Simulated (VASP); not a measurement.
Write the native input for VASP 6.6.1 that does the following.

```
Task                   : single point
Functional             : PBEsol
Potentials or basis    : VASP PAW PBE potentials, release 64 (Sr_sv, Ti_sv, O)
Cutoff                 : 600 eV
k mesh                 : 8 × 8 × 8
Occupations            : gaussian, width 0.02 eV
Spin                   : no spin polarisation
Dipole correction      : no
Further INCAR settings : ALGO = Normal; EDIFF = 1e-06; NBANDS = 28
```

The structure of SrTiO3 lies in POSCAR:

```
SrTiO3
1.0
    3.8914158708      0.0000000000      0.0000000000
    0.0000000000      3.8914158708      0.0000000000
    0.0000000000      0.0000000000      3.8914158708
Sr Ti O
1 1 3
Direct
    0.0000000000      0.0000000000      0.0000000000
    0.5000000000      0.5000000000      0.5000000000
    0.5000000000      0.5000000000      0.0000000000
    0.0000000000      0.5000000000      0.5000000000
    0.5000000000      0.0000000000      0.5000000000
```

One way to write it, as run:

INCAR

```
ALGO     = Normal         # electronic algorithm
EDIFF    = 1E-6           # SCF threshold, eV
ENCUT    = 600            # plane-wave cutoff, eV
GGA      = PS             # functional
GGA_COMPAT= F            
ISIF     = 2              # what is computed and relaxed
ISMEAR   = 0              # smearing method
LASPH    = T              # aspherical terms in the spheres
LCHARG   = F              # write CHGCAR
LREAL    = F              # projectors in reciprocal space
LWAVE    = F              # write WAVECAR
NBANDS   = 28             # bands
NELM     = 120            # most SCF steps
PREC     = Accurate       # precision mode
SIGMA    = 0.02           # smearing width, eV
```

KPOINTS

```
k-points
0
Gamma
  8 8 8
```

Potentials or basis: VASP PAW PBE potentials, release 64 (Sr_sv, Ti_sv, O).

Command:

```console
$ cat potpaw_PBE.64/Sr_sv/POTCAR potpaw_PBE.64/Ti_sv/POTCAR potpaw_PBE.64/O/POTCAR > POTCAR
$ mpirun -np 1 vasp_std > vasp.out
```

Results of the run:

```yaml
Pressure: 0.5 GPa
Band_gap_on_the_k_mesh: 1.82 eV (least direct gap 2.17 eV)
```

Caveat: the PAW data sets were made with another functional, which shifts forces and pressure a little.

Run time: 62 s on 1 thread of Intel Xeon 8481C (shared host), peak memory 0.22 GiB.
